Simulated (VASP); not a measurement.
Write the native input for VASP 6.6.1 that does the following.

```yaml
Task: single point
Functional: r2SCAN
Potentials_or_basis: VASP PAW PBE potentials, release 64 (As, Sb, B)
Cutoff: 550 eV
k_mesh: 4 × 4 × 4
Occupations: gaussian, width 0.01 eV
Spin: no spin polarisation
Dipole_correction: no
Further_INCAR_settings: ALGO = Normal; EDIFF = 1e-06; NBANDS = 16
```

B2SbAs:

```
As Sb B
1.0
     1.77745    1.02621    5.81207
    -1.77745    1.02621    5.81207
     0.00000   -2.05242    5.81207
As Sb B
1 1 2
Direct
  0.00133 0.00133 0.00133
  0.49926 0.49926 0.49926
  0.62999 0.62999 0.62999
  0.11942 0.11942 0.11942
```

These files were run (other wordings do the same):

POSCAR

```
B2SbAs
1.0
    1.7774494873      1.0262109400      5.8120721282
   -1.7774494873      1.0262109400      5.8120721282
    0.0000000000     -2.0524218799      5.8120721282
As Sb B
1 1 2
Direct
    0.0013274929      0.0013274929      0.0013274929
    0.4992616358      0.4992616358      0.4992616358
    0.6299940887      0.6299940887      0.6299940887
    0.1194167825      0.1194167825      0.1194167825
```

INCAR.step1

```
PREC = Accurate ; ENCUT = 550
ISMEAR = 0 ; SIGMA = 0.01
LREAL = F ; LASPH = T
NELM = 120 ; NBANDS = 16
GGA = PE ; ALGO = Normal
EDIFF = 1E-5 ; LWAVE = T
LCHARG = F ; GGA_COMPAT = F
```

INCAR.step2

```
PREC = Accurate ; ENCUT = 550
EDIFF = 1E-6 ; ISMEAR = 0
SIGMA = 0.01 ; LREAL = F
LASPH = T ; NELM = 120
ALGO = Normal ; ISIF = 2
LWAVE = F ; LCHARG = F
METAGGA = R2SCAN ; LMIXTAU = T
NBANDS = 16 ; ISTART = 1
GGA_COMPAT = F
```

KPOINTS

```
regular mesh
0
Gamma
  4 4 4
```

Potentials or basis: VASP PAW PBE potentials, release 64 (As, Sb, B).

The run is started by

```bash
$ cat potpaw_PBE.64/As/POTCAR potpaw_PBE.64/Sb/POTCAR potpaw_PBE.64/B/POTCAR > POTCAR
$ cp INCAR.step1 INCAR
$ mpirun -np 1 vasp_std > vasp.out
$ cp INCAR.step2 INCAR
$ mpirun -np 1 vasp_std > vasp.out
```

Results of the run:

| Item | Value |
| --- | --- |
| Pressure | 0.5 GPa |
| Largest force | 0.066 eV/Å |
| Band gap on the k mesh | 0.94 eV (least direct gap 1.59 eV) |

Caveat: the k points lie up to 0.52 Å⁻¹ apart; the PAW data sets were made with another functional, which shifts forces and pressure a little; spin-orbit coupling is left out, which moves the levels of the heavy elements.

Run time: 3.1 min on 1 thread of Intel Xeon 8481C, on a shared host, peak memory 0.36 GiB.
